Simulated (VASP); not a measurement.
NaScSe2:

```
CELL_PARAMETERS angstrom
3.80922 -0.03798 -0.02129
-0.05464 5.56118 -0.04663
-0.04654 -0.07083 8.44598
ATOMIC_POSITIONS crystal
Na 0.00904 0.99873 0.88884
Na 0.52014 0.46996 0.09893
Se 0.99260 0.49023 0.83557
Se 0.50420 0.00153 0.17435
Se 0.01082 0.52356 0.39842
Se 0.46952 0.99858 0.57796
Sc 0.02186 0.02199 0.35805
Sc 0.48407 0.53601 0.61994
```

* Program: VASP 6.6.1
* Task: relaxation of cell and atoms
* Functional: PBEsol
* Potentials or basis: VASP PAW PBE potentials, release 64 (Na_pv, Se, Sc_sv)
* Cutoff: 600 eV
* k mesh: 4 × 4 × 2
* Occupations: fermi-dirac, width 0.05 eV
* Spin: no spin polarisation

At the start: pressure 3.4 GPa; volume 22.36 Å³/atom.

**Question.** Where does the relaxation end?

**Answer.** Over 23 steps the energy falls by 73.1 meV/atom and the volume is 22.55 Å³/atom (+0.9 %); space group P1 (No. 1, to 0.1 Å) before, Pmmn (No. 59, to 0.1 Å).

The path:
| step | energy change (eV) | largest force (eV/Å) | pressure (GPa) | volume (Å³) |
| --- | --- | --- | --- | --- |
| 1 | 0.0000 | 2.1827 | 3.42 | 178.88 |
| 2 | -0.3662 | 0.5792 | -2.32 | 191.47 |
| 3 | -0.3741 | 0.6019 | -1.69 | 189.69 |
| 4 | -0.4844 | 0.4316 | -0.73 | 185.11 |
| 5 | -0.5241 | 0.2916 | 0.54 | 180.35 |
| 6 | -0.5483 | 0.1555 | 0.06 | 181.19 |
| 7 | -0.5523 | 0.2240 | -0.21 | 181.70 |
| 8 | -0.5614 | 0.1626 | 0.01 | 180.88 |
| 9 | -0.5681 | 0.1817 | 0.43 | 179.35 |
| 10 | -0.5736 | 0.1299 | 0.13 | 179.93 |
| 11 | -0.5757 | 0.1068 | -0.16 | 180.55 |
| 12 | -0.5784 | 0.0854 | -0.06 | 180.26 |
| 13 | -0.5806 | 0.0920 | 0.08 | 179.79 |
| 14 | -0.5807 | 0.0941 | 0.12 | 179.67 |
| 15 | -0.5822 | 0.0693 | 0.01 | 180.04 |
| 16 | -0.5830 | 0.0436 | -0.12 | 180.51 |
| 17 | -0.5839 | 0.0324 | 0.07 | 180.05 |
| 18 | -0.5839 | 0.0343 | 0.09 | 179.99 |
| 19 | -0.5844 | 0.0336 | 0.01 | 180.27 |
| 20 | -0.5845 | 0.0353 | -0.01 | 180.35 |
| 21 | -0.5847 | 0.0134 | -0.01 | 180.38 |
| 22 | -0.5847 | 0.0148 | 0.00 | 180.38 |
| 23 | -0.5847 | 0.0077 | -0.02 | 180.40 |

Final structure:
```cif
data_structure
_symmetry_space_group_name_H-M 'P 1'
_symmetry_Int_Tables_number 1
_cell_length_a 3.8672
_cell_length_b 5.5363
_cell_length_c 8.4262
_cell_angle_alpha 90.030
_cell_angle_beta 90.001
_cell_angle_gamma 89.999
_cell_volume 180.40
loop_
_atom_site_label
_atom_site_type_symbol
_atom_site_fract_x
_atom_site_fract_y
_atom_site_fract_z
_atom_site_occupancy
Na1 Na 0.00356 0.00520 0.88492 1
Na2 Na 0.50135 0.50485 0.10308 1
Se1 Se 0.00128 0.50518 0.83194 1
Se2 Se 0.50135 0.00475 0.15612 1
Se3 Se 0.00097 0.50490 0.39115 1
Se4 Se 0.50137 0.00518 0.59678 1
Sc1 Sc 0.00103 0.00506 0.36795 1
Sc2 Sc 0.50134 0.50545 0.62013 1
```

Caveat: the PAW data sets were made with another functional, which shifts forces and pressure a little.

Cost: the PBEsol cell relaxation behind this (8 atoms in its input) took 47 min on one MPI rank of Intel Xeon 8259CL. Command: `mpirun -np 1 vasp_std > vasp.out`. The host was shared with other jobs, which can slow a run.
